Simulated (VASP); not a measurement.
Set up this calculation in VASP 6.6.1, as the native input.

- Task: single point
- Functional: LDA
- Potentials or basis: VASP PAW LDA potentials, release 64 (Ni)
- Cutoff: 520 eV
- k mesh: 9 × 9 × 9
- Occupations: fermi-dirac, width 0.136057 eV
- Spin: no spin polarisation
- Dipole correction: no
- Further INCAR settings: ALGO = Normal; EDIFF = 1e-06; NBANDS = 17

The structure of Ni lies in POSCAR:

```
Ni
1.0
    0.0000000000      2.4708071035      2.4708071035
    2.4708071035      0.0000000000      2.4708071035
    2.4708071035      2.4708071035      0.0000000000
Ni
2
Direct
    0.0000000000      0.0000000000      0.0000000000
    0.2500000000      0.2500000000      0.2500000000
```

These files were run (other wordings do the same):

INCAR

```
  PREC = Accurate
  ENCUT = 520
  EDIFF = 1E-6
  ISMEAR = -1
  SIGMA = 0.13605693000000002
  LREAL = F
  LASPH = T
  NELM = 60
  ALGO = Normal
  ISIF = 2
  LWAVE = F
  LCHARG = F
  GGA = CA
  NBANDS = 17
```

KPOINTS

```
regular mesh
0
Gamma
  9 9 9
```

Potentials or basis: VASP PAW LDA potentials, release 64 (Ni).

Command:

```sh
$ cat potpaw_LDA.64/Ni/POTCAR > POTCAR
$ mpirun -np 1 vasp_std > vasp.out
```

It gave:

```json
{"Pressure": "-0.3 GPa", "Band gap on the k mesh": "zero (band 10 reaches 5.22 eV, above the bottom of band 11 at 4.91 eV)"}
```

Caveat: the run has no spin polarisation.

It took 11 s on 1 thread of Intel(R) Xeon(R) Platinum 8488C (Sapphire Rapids), on a shared host, peak memory 0.14 GiB.
